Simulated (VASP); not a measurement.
Write the native input for VASP 6.6.1 that does the following.

```yaml
Task: single point
Functional: PBE
Potentials_or_basis: VASP PAW PBE potentials, release 64 (Pb_d, O)
Cutoff: 600 eV
k_mesh: 4 × 4 × 4
Occupations: gaussian, width 0.01 eV
Spin: no spin polarisation
Dipole_correction: no
Further_INCAR_settings: ALGO = Normal; EDIFF = 1e-06; NBANDS = 17
```

The structure of PbO lies in POSCAR:

```
PbO
1.0
    3.1793716482      0.0000000000      0.0000000000
    0.0000000000      3.1793716482      0.0000000000
    0.0000000000      0.0000000000      3.1793716482
Pb O
1 1
Direct
    0.0000000000      0.0000000000      0.0000000000
    0.5000000000      0.5000000000      0.5000000000
```

These files were run (other wordings do the same):

INCAR

```
SYSTEM = PbO
PREC = Accurate ; ENCUT = 600
EDIFF = 1E-6 ; ISMEAR = 0
SIGMA = 0.01 ; LREAL = .FALSE.
LASPH = .TRUE. ; NELM = 120
ALGO = Normal ; ISIF = 2
LWAVE = .FALSE. ; LCHARG = .FALSE.
GGA = PE ; NBANDS = 17
GGA_COMPAT = .FALSE.
```

KPOINTS

```
regular mesh
0
G
  4 4 4
  0 0 0
```

Potentials or basis: VASP PAW PBE potentials, release 64 (Pb_d, O).

Launch:

```bash
$ cat potpaw_PBE.64/Pb_d/POTCAR potpaw_PBE.64/O/POTCAR > POTCAR
$ mpirun -np 1 vasp_std > vasp.out
```

Results of the run:

| Quantity | Value |
| --- | --- |
| Pressure | 2.9 GPa |
| Band gap on the k mesh | 0.66 eV (least direct gap 0.74 eV) |

Caveat: the k points lie up to 0.49 Å⁻¹ apart; the structure was generated, so it needn't be the stable form of PbO; spin-orbit coupling is left out, which moves the levels of the heavy elements.

It took 7.8 s on 1 thread of Intel Xeon 8481C, on a shared host, peak memory 0.16 GiB.
